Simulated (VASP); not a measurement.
Cs3V:

```xyz
4
Lattice="5.2643 0.0000 0.0000 0.0000 5.2643 0.0000 0.0000 0.0000 5.2643" Properties=species:S:1:pos:R:3 pbc="T T T"
Cs    0.0000    2.6322    2.6322
Cs    2.6322    0.0000    2.6322
Cs    2.6322    2.6322    0.0000
V     0.0000    0.0000    0.0000
```

```yaml
Program: VASP 6.6.1
Task: relaxation of cell and atoms
Functional: PBE
Potentials_or_basis: VASP PAW PBE potentials, release 64 (Cs_sv, V_sv)
Cutoff: 600 eV
k_mesh: 4 × 4 × 4
Occupations: gaussian, width 0.1 eV
Spin: collinear spin, ferromagnetic start
Starting_moments: "[0.13, 0.13, 0.13, 4.2] μB"
```

At the start: pressure 6.2 GPa; volume 36.47 Å³/atom.

How do energy, volume and symmetry change on relaxing?

Over 6 steps the energy falls by 353.4 meV/atom and the volume is 66.18 Å³/atom (+81.4 %); space group Pm-3m (No. 221, to 0.1 Å) before and after; moment 4.77 μB per cell.

The path:
| step | energy change (eV) | largest force (eV/Å) | pressure (GPa) | volume (Å³) |
| --- | --- | --- | --- | --- |
| 1 | 0.0000 | 0.0000 | 6.23 | 145.89 |
| 2 | -0.8478 | 0.0000 | 2.78 | 177.93 |
| 3 | -1.3075 | 0.0000 | 0.88 | 221.82 |
| 4 | -1.2871 | 0.0000 | -0.53 | 330.14 |
| 5 | -1.4098 | 0.0000 | -0.13 | 275.48 |
| 6 | -1.4137 | 0.0000 | 0.01 | 264.71 |

Final structure:
```xyz
4
Lattice="6.4208 0.0000 0.0000 0.0000 6.4208 0.0000 0.0000 0.0000 6.4208" Properties=species:S:1:pos:R:3 pbc="T T T"
Cs    0.0000    3.2104    3.2104
Cs    3.2104    0.0000    3.2104
Cs    3.2104    3.2104    0.0000
V     0.0000    0.0000    0.0000
```

Caveat: the volume moved by over 15 % at a fixed basis, so the end points are rough.

Run time: the PBE cell relaxation behind this (4 atoms in its input) took 13 min of wall time on one MPI rank of Intel Xeon 6975P-C (Granite Rapids). Command: `mpirun -np 1 vasp_std > vasp.out`. The host was shared with other jobs.
